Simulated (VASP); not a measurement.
# SiRu (P4/mmm) in VASP: single point with PBE

Aim: the single point of SiRu with PBE.

Program: VASP 6.6.1. These are calculated values, not measurements. Logs are shortened: lines on timing, memory, paths and dates and some standing lists are left out, and cuts for length are marked.

## (1) The cell of the first run

It takes space group P4/mmm (No. 123, tetragonal). Conventional cell: a = 2.907 Å, b = 2.907 Å, c = 3.053 Å, α = 90.00°, β = 90.00°, γ = 90.00°. Within 3.4 Å of Si (site symmetry 4/mmm) lie 8 Ru at 2.56 Å and 6 Si at 2.91 to 3.05 Å. Ru (site symmetry 4/mmm) has 8 Si at 2.56 Å and 6 Ru at 2.91 to 3.05 Å within 3.4 Å.

## (2) Single point, PBE (uniaxial strain along a: +4.0 %)

File INCAR:

```
SYSTEM = SiRu
PREC = Accurate
ENCUT = 600
EDIFF = 1E-6
ISMEAR = 0
SIGMA = 0.1
LREAL = .False.
LASPH = .True.
NELM = 120
ALGO = Normal
ISIF = 2
LWAVE = .False.
LCHARG = .True.
GGA = PE
LELF = .True.
LVHAR = .True.
NBANDS = 17
GGA_COMPAT = .False.
```

File KPOINTS:

```
Automatic mesh
0
Gamma
  14 14 14
  0 0 0
```

File POSCAR:

```
SiRu
1.0
    3.0534085181      0.0000000000      0.0000000000
    0.0000000000      2.9066100317      0.0000000000
    0.0000000000      0.0000000000      2.9066100317
Si Ru
1 1
Direct
    0.5000000000      0.5000000000      0.5000000000
    0.0000000000      0.0000000000      0.0000000000
```

Potentials or basis: VASP PAW PBE potentials, release 64 (Si, Ru_sv).

Command:

```
> cat potpaw_PBE.64/Si/POTCAR potpaw_PBE.64/Ru_sv/POTCAR > POTCAR
> mpirun -np 1 vasp_std > vasp.out
```

OUTCAR:

```text
SYSTEM = SiRu
   PREC = Accurate
   ENCUT = 600
   EDIFF = 1E-6
   ISMEAR = 0
   LREAL = .False.
   LASPH = .True.
   NELM = 120
   ISIF = 2
   GGA = PE

 ion  position               nearest neighbor table
   1  0.500  0.500  0.500-   2 2.56   2 2.56   2 2.56   2 2.56   2 2.56   2 2.56   2 2.56   2 2.56

   2  0.000  0.000  0.000-   1 2.56   1 2.56   1 2.56   1 2.56   1 2.56   1 2.56   1 2.56   1 2.56

  LATTYP: Found a simple tetragonal cell.
 ALAT       =     2.9066100317
 C/A-ratio  =     1.0505050505

  Lattice vectors:

 A1 = (   0.0000000000,   2.9066100317,   0.0000000000)
 A2 = (   0.0000000000,   0.0000000000,   2.9066100317)
 A3 = (   3.0534085181,   0.0000000000,   0.0000000000)

Analysis of symmetry for initial positions (statically):
=====================================================================
 Subroutine PRICEL returns:
 Original cell was already a primitive cell.

 Routine SETGRP: Setting up the symmetry group for a
 simple tetragonal supercell.

 Subroutine GETGRP returns: Found 16 space group operations
 (whereof 16 operations were pure point group operations)
 out of a pool of 16 trial point group operations.

The static configuration has the point symmetry D_4h.

Analysis of symmetry for dynamics (positions and initial velocities):
=====================================================================
 Subroutine PRICEL returns:
 Original cell was already a primitive cell.

 Routine SETGRP: Setting up the symmetry group for a
 simple tetragonal supercell.

 Subroutine GETGRP returns: Found 16 space group operations
 (whereof 16 operations were pure point group operations)
 out of a pool of 16 trial point group operations.

The dynamic configuration has the point symmetry D_4h.

 Subroutine INISYM returns: Found 16 space group operations
 (whereof 16 operations are pure point group operations),
 and found     1 'primitive' translations

----------------------------------------------------------------------------------------

                                     Primitive cell

  volume of cell :      25.7964

  direct lattice vectors                    reciprocal lattice vectors
     3.053408518  0.000000000  0.000000000     0.327502853  0.000000000  0.000000000
     0.000000000  2.906610032  0.000000000     0.000000000  0.344043401  0.000000000
     0.000000000  0.000000000  2.906610032     0.000000000  0.000000000  0.344043401

  length of vectors
     3.053408518  2.906610032  2.906610032     0.327502853  0.344043401  0.344043401

  position of ions in fractional coordinates (direct lattice)
     0.500000000  0.500000000  0.500000000
     0.000000000  0.000000000  0.000000000

  ion indices of the primitive-cell ions
   primitive index   ion index
                 1           1
                 2           2

----------------------------------------------------------------------------------------

 KPOINTS: Automatic mesh

Automatic generation of k-mesh.
 Grid dimensions read from file:
 generate k-points for:   14   14   14

 Generating k-lattice:

  Cartesian coordinates                     Fractional coordinates (reciprocal lattice)
     0.023393061  0.000000000  0.000000000     0.071428571  0.000000000  0.000000000
     0.000000000  0.024574529  0.000000000     0.000000000  0.071428571  0.000000000
     0.000000000  0.000000000  0.024574529     0.000000000  0.000000000  0.071428571

  Length of vectors
     0.023393061  0.024574529  0.024574529

  Shift w.r.t. Gamma in fractional coordinates (k-lattice)
     0.000000000  0.000000000  0.000000000

 Subroutine IBZKPT returns following result:
 ===========================================

 Found    288 irreducible k-points:

 Following reciprocal coordinates:
            Coordinates               Weight
  0.000000  0.000000  0.000000      1.000000
  0.071429  0.000000  0.000000      2.000000
  0.142857  0.000000  0.000000      2.000000
  0.214286  0.000000  0.000000      2.000000
  0.285714  0.000000  0.000000      2.000000
  0.357143  0.000000  0.000000      2.000000
[... 16 lines left out ...]
  0.428571  0.142857  0.000000      8.000000
  0.500000  0.142857  0.000000      4.000000
 [... further k-points ...]
   k-points           NKPTS =    288   k-points in BZ     NKDIM =    288   number of bands    NBANDS=     17
   number of dos      NEDOS =    301   number of ions     NIONS =      2
   total plane-waves  NPLWV =  13824
   dimension x,y,z NGX =    24 NGY =   24 NGZ =   24
   dimension x,y,z NGXF=    48 NGYF=   48 NGZF=   48
   ions per type =               1   1
   NGX,Y,Z   is equivalent  to a cutoff of  13.07, 13.73, 13.73 a.u.
   NGXF,Y,Z  is equivalent  to a cutoff of  26.13, 27.45, 27.45 a.u.
 SYSTEM =  SiRu
   PREC   = accura    normal or accurate (medium, high low for compatibility)
   ISTART =      0    job   : 0-new  1-cont  2-samecut
   ICHARG =      2    charge: 1-file 2-atom 10-const
   ISPIN  =      1    spin polarized calculation?
   LNONCOLLINEAR =      F non collinear calculations
   LSORBIT =      F    spin-orbit coupling
   LASPH  =      T    aspherical Exc in radial PAW
   ENCUT  =  600.0 eV  44.10 Ry    6.64 a.u.   6.10  5.81  5.81*2*pi/ulx,y,z
   NELM   =    120;   NELMIN=  2; NELMDL= -5     # of ELM steps
   EDIFF  = 0.1E-05   stopping-criterion for ELM
   LREAL  =      F    real-space projection
   EDIFFG = 0.1E-04   stopping-criterion for IOM
   NSW    =      0    number of steps for IOM
   IBRION =     -1    ionic relax: 0-MD 1-quasi-New 2-CG
   NFREE  =      0    steps in history (QN), initial steepest desc. (CG)
   ISIF   =      2    stress and relaxation
   ISYM   =      2    0-nonsym 1-usesym 2-fastsym
   POTIM  = 0.5000    time-step for ionic-motion
   TEBEG  =    0.0;   TEEND  =   0.0 temperature during run
   PSTRESS=    0.0 pullay stress
   NELECT =      20.0000    total number of electrons
   NUPDOWN=      -1.0000    fix difference up-down
   EMIN   =  10.00;   EMAX   =-10.00  energy-range for DOS
   EFERMI =   0.00;   METHOD = LEGACY
   ISMEAR =     0;   SIGMA  =   0.10  broadening in eV -4-tet -1-fermi 0-gaus
   EFERMI_NEDOS =   21; number of points for ismear=-14 and -15
   IALGO  =     38    algorithm
   IMIX   =      4    mixing-type and parameters
     AMIX     =   0.40;   BMIX     =  1.00
     AMIX_MAG =   1.60;   BMIX_MAG =  1.00
  volume/ion in A,a.u.               =      12.90        87.04
  Fermi-wavevector in a.u.,A,eV,Ry     =   1.503945  2.842044 30.774354  2.261851
  Thomas-Fermi vector in A             =   2.614989
   LORBIT       =      0    0 simple, 1 ext, 2 COOP (PROOUT), +10 PAW based schemes
   GGA     = PE    functional components
   LHFCALC =     F    Hartree Fock is set to
   AEXX    =    0.0000 exact exchange contribution
   IVDW    =     0    specifies the selected vdW correction
   LEPSILON=     F    determine dielectric tensor
   LRPA    =     F    only Hartree local field effects (RPA)
 non-spin polarized calculation
 Gauss-broadening in eV      SIGMA  =   0.10
  energy-cutoff  :      600.00
  volume of cell :       25.80
 maximum number of plane-waves:       880
   NGX = 13   NGY = 11   NGZ = 11

 number of electron      20.0000004 magnetization

 Free energy of the ion-electron system (eV)
  ---------------------------------------------------
  ext. energy  EPLUGINS =         0.00000000
  ---------------------------------------------------
  free energy    TOTEN  =       -15.90708458 eV

  energy without entropy =      -15.90531276  energy(sigma->0) =      -15.90619867

 E-fermi :  14.0636     XC(G=0): -13.1037

 val. band max:       14.0585127556   @ k =   0.3571   0.4286   0.3571
 cond. band min:      14.0684390565   @ k =   0.5000   0.3571   0.2857
 fundamental gap:      0.0099263009
 Fermi energy:        14.0636048800

 k-point     1 :       0.0000    0.0000    0.0000
  band No.  band energies     occupation
      1     -58.8520      2.00000
      2     -28.8709      2.00000
      3     -28.7378      2.00000
      4     -28.7378      2.00000
      5       1.1168      2.00000
      6       9.1229      2.00000
[... 9 lines left out ...]
     16      25.0758      0.00000
     17      32.0607      0.00000

 k-point     2 :       0.0714    0.0000    0.0000
  band No.  band energies     occupation
      1     -58.8514      2.00000
      2     -28.8798      2.00000
      3     -28.7370      2.00000
      4     -28.7370      2.00000
      5       1.2071      2.00000
      6       9.1051      2.00000
[... 9 lines left out ...]
     16      25.2139      0.00000
     17      31.6644      0.00000

 k-point     3 :       0.1429    0.0000    0.0000
  band No.  band energies     occupation
      1     -58.8497      2.00000
      2     -28.9048      2.00000
      3     -28.7350      2.00000
      4     -28.7350      2.00000
      5       1.4744      2.00000
      6       9.0057      2.00000
[... 9 lines left out ...]
     16      25.9131      0.00000
     17      30.2195      0.00000

 k-point     4 :       0.2143    0.0000    0.0000
  band No.  band energies     occupation
      1     -58.8472      2.00000
      2     -28.9406      2.00000
      3     -28.7320      2.00000
      4     -28.7320      2.00000
      5       1.9077      2.00000
      6       8.7078      2.00000
[... 9 lines left out ...]
     16      27.4054      0.00000
     17      28.7333      0.00000
[... 343 lines left out ...]
      1     -58.8378      2.00000
      2     -29.0091      2.00000
      3     -28.7781      2.00000
      4     -28.7210      2.00000
      5       3.4413      2.00000
      6       7.5604      2.00000
[... 9 lines left out ...]
     16      26.0627      0.00000
     17      26.0693      0.00000

 k-point    23 :       0.4286    0.1429    0.0000
  band No.  band energies     occupation
      1     -58.8361      2.00000
      2     -29.0333      2.00000
      3     -28.7758      2.00000
      4     -28.7190      2.00000
      5       4.0817      2.00000
      6       6.8066      2.00000
[... 9 lines left out ...]
     16      25.1887      0.00000
     17      26.1237      0.00000

 k-point    24 :       0.5000    0.1429    0.0000
  band No.  band energies     occupation
      1     -58.8355      2.00000
      2     -29.0419      2.00000
      3     -28.7750      2.00000
      4     -28.7182      2.00000
      5       4.4200      2.00000
      6       6.4248      2.00000
[... 9 lines left out ...]
     16      24.8000      0.00000
     17      26.1237      0.00000

 [... further k-points ...]

------------------------ aborting loop because EDIFF is reached ----------------------------------------

  FORCE on cell =-STRESS in cart. coord.  units (eV):
  Direction    XX          YY          ZZ          XY          YZ          ZX
  --------------------------------------------------------------------------------------
  -------------------------------------------------------------------------------------
  Total       -2.4327873      0.1553209      0.1553209      0.0000000      0.0000000     -0.0000000
  in kB     -151.0971494      9.6467704      9.6467704      0.0000000      0.0000000     -0.0000000
  external PRESSURE =     -43.9345362 kB  Pullay stress =       0.0000000 kB

 VOLUME and BASIS-vectors are now :
 -----------------------------------------------------------------------------
  energy-cutoff  :      600.00
  volume of cell :       25.80
      direct lattice vectors                 reciprocal lattice vectors
     3.053408518  0.000000000  0.000000000     0.327502853  0.000000000  0.000000000
     0.000000000  2.906610032  0.000000000     0.000000000  0.344043401  0.000000000
     0.000000000  0.000000000  2.906610032     0.000000000  0.000000000  0.344043401

 POSITION                                       TOTAL-FORCE (eV/Angst)
 -----------------------------------------------------------------------------------
      1.52670      1.45331      1.45331         0.000000      0.000000      0.000000
      0.00000      0.00000      0.00000         0.000000      0.000000      0.000000
 -----------------------------------------------------------------------------------
    total drift:                                0.000000      0.000000      0.000000

  FREE ENERGIE OF THE ION-ELECTRON SYSTEM (eV)
  ---------------------------------------------------
  free  energy   TOTEN  =       -15.9070845809 eV

  energy  without entropy=      -15.9053127552  energy(sigma->0) =      -15.90619867
```

Wall time 39 s (1 thread of Intel Xeon Platinum 8488C (Sapphire Rapids), shared host); peak memory 0.26 GiB.

What came out:

```
Free energy            : -15.9071 eV
Pressure               : -4.4 GPa
Band gap on the k mesh : zero (bands 10 and 11 overlap by 1.21 eV)
```

Levels at points of the mesh, in eV from the Fermi level:
| k point | band 8 | band 9 | band 10 | band 11 | band 12 | band 13 |
| --- | --- | --- | --- | --- | --- | --- |
| (0.00, 0.00, 0.00) | -1.02 | -1.02 | -0.64 | 1.62 | 2.96 | 2.96 |
| (0.50, 0.00, 0.00) | -3.02 | -3.02 | -0.40 | 0.46 | 5.50 | 8.54 |
| (0.00, 0.50, 0.00) | -3.69 | -2.95 | -0.67 | 1.34 | 5.46 | 8.16 |
| (0.50, 0.50, 0.00) | -4.00 | -2.27 | -2.17 | 0.41 | 2.93 | 4.06 |
| (0.00, 0.50, 0.50) | -4.06 | -2.72 | -2.72 | 0.83 | 2.88 | 4.65 |
| (0.50, 0.50, 0.50) | -3.37 | 0.46 | 0.90 | 2.47 | 2.88 | 2.88 |

Caveat: the cell differs from its parent crystal (uniaxial strain along a: +4.0 %); the cell stands under tension.
